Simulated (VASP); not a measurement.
## RbPd: single point with PBE

RbPd:

```
Rb Pd
1.0
     5.27984    0.00000   -0.04855
     0.00000    4.77331    0.00000
    -2.59247    0.00000    5.69104
Rb Pd
2 2
Direct
  0.14549 0.25000 0.79121
  0.85451 0.75000 0.20879
  0.45773 0.25000 0.41625
  0.54227 0.75000 0.58375
```

```json
{"Program": "VASP 6.6.1", "Task": "single point", "Functional": "PBE", "Potentials or basis": "VASP PAW PBE potentials, release 64 (Rb_sv, Pd)", "Cutoff": "500 eV", "k mesh": "10 × 10 × 8", "Occupations": "gaussian, width 0.1 eV", "Spin": "no spin polarisation", "Dipole correction": "no", "Further INCAR settings": "ALGO = Normal; EDIFF = 1e-06; NBANDS = 27"}
```

```yaml
Pressure: 0.0 GPa
Largest_force: 0.008 eV/Å
Band_gap_on_the_k_mesh: zero (bands 19 and 20 overlap by 0.45 eV)
```

Forces on the atoms (eV/Å):
```
Rb   0.001  0.000  0.001
Rb  -0.001  0.000 -0.001
Pd   0.002  0.000  0.008
Pd  -0.002  0.000 -0.008
```

Stress tensor (GPa, compression positive):
```
 0.06  0.00  0.00
 0.00 -0.05  0.00
 0.00  0.00  0.05
```

Levels at points of the mesh, in eV from the Fermi level:
| k point | band 15 | band 16 | band 17 | band 18 | band 19 | band 20 | band 21 | band 22 | band 23 | band 24 |
| --- | --- | --- | --- | --- | --- | --- | --- | --- | --- | --- |
| (0.00, 0.00, 0.00) | -1.36 | -1.36 | -1.28 | -0.93 | -0.27 | 1.07 | 2.76 | 3.30 | 3.30 | 4.15 |
| (0.50, 0.00, 0.00) | -1.41 | -1.32 | -1.16 | -0.71 | -0.24 | 0.03 | 1.99 | 2.15 | 3.28 | 4.25 |
| (0.00, 0.50, 0.00) | -1.21 | -1.21 | -0.93 | -0.93 | -0.03 | -0.03 | 3.20 | 3.20 | 3.25 | 3.25 |
| (0.50, 0.50, 0.00) | -0.94 | -0.94 | -0.77 | -0.77 | 0.19 | 0.19 | 2.40 | 2.40 | 3.34 | 3.34 |
| (0.00, 0.00, 0.50) | -1.41 | -1.36 | -1.29 | -0.90 | -0.37 | -0.26 | 2.99 | 3.18 | 3.63 | 4.60 |
| (0.50, 0.00, 0.50) | -1.41 | -1.31 | -1.16 | -0.71 | -0.24 | 0.03 | 1.99 | 2.15 | 3.28 | 4.25 |
| (0.00, 0.50, 0.50) | -0.96 | -0.96 | -0.69 | -0.69 | -0.17 | -0.17 | 1.90 | 1.90 | 3.97 | 3.97 |
| (0.50, 0.50, 0.50) | -0.94 | -0.94 | -0.77 | -0.77 | 0.18 | 0.18 | 2.40 | 2.40 | 3.34 | 3.34 |

It took 6.3 min on 1 thread of Intel(R) Xeon(R) 6975P-C (Granite Rapids), on a shared host, peak memory 0.85 GiB.
